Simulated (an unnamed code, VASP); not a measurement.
## MgO in VASP and in the unnamed code

```
Mg O
1.0
     3.04820    0.00000    0.00000
    -1.52410    2.63982    0.00000
     0.00000    0.00000    2.67968
Mg O
1 1
Direct
  0.00000 0.00000 0.00000
  0.33333 0.66667 0.50000
```

Change from the starting cell: strain +0.0375 x Voigt [1, 1, 0, 0, 0, 0], atoms carried along.

Alike in both runs: task single point; functional r2SCAN; k mesh 9 × 9 × 8; occupations gaussian, width 0.05 eV; no spin polarisation.

|  | VASP | unnamed code |
| --- | --- | --- |
| version | VASP 6.6.1 | unnamed code |
| potentials or method | VASP PAW PBE potentials, release 64 (Mg_sv, O) | scalar-relativistic, plane waves, PAW |
| plane-wave cutoff (eV) | 920 | 500 |
| valence electrons in the cell | 16 | 16 |

```csv
,VASP,unnamed code,unnamed code less VASP
gap on the k mesh at the Fermi level (eV),3.03,3.01,-0.020
least direct gap on the mesh (eV),3.35,3.34,-0.019
pressure (GPa),-12.5,-12.8,-0.33
"traceless stress, the component that is largest in VASP (GPa)",10.19,10.24,+0.043
```

VASP's potentials were made for PBE, not for r2SCAN.

How long it took:

|  | VASP | unnamed code |
| --- | --- | --- |
| wall time | not given | 3.7 s |
| run on | 1 core | 1 thread |
| processor | Intel Xeon Platinum 8259CL (Skylake/Cascade Lake) | not recorded |
| launch command | `mpirun -np 1 vasp_std > vasp.out` | `dft run input.yaml --threads 1 --pin off --max-ram 1228MiB --backend cpu --events-out ev --progress --plain --runs-dir out` |

Each run was timed once on a shared host, so it is rough. A time includes anything else that the run computed. The unnamed code was a development build.
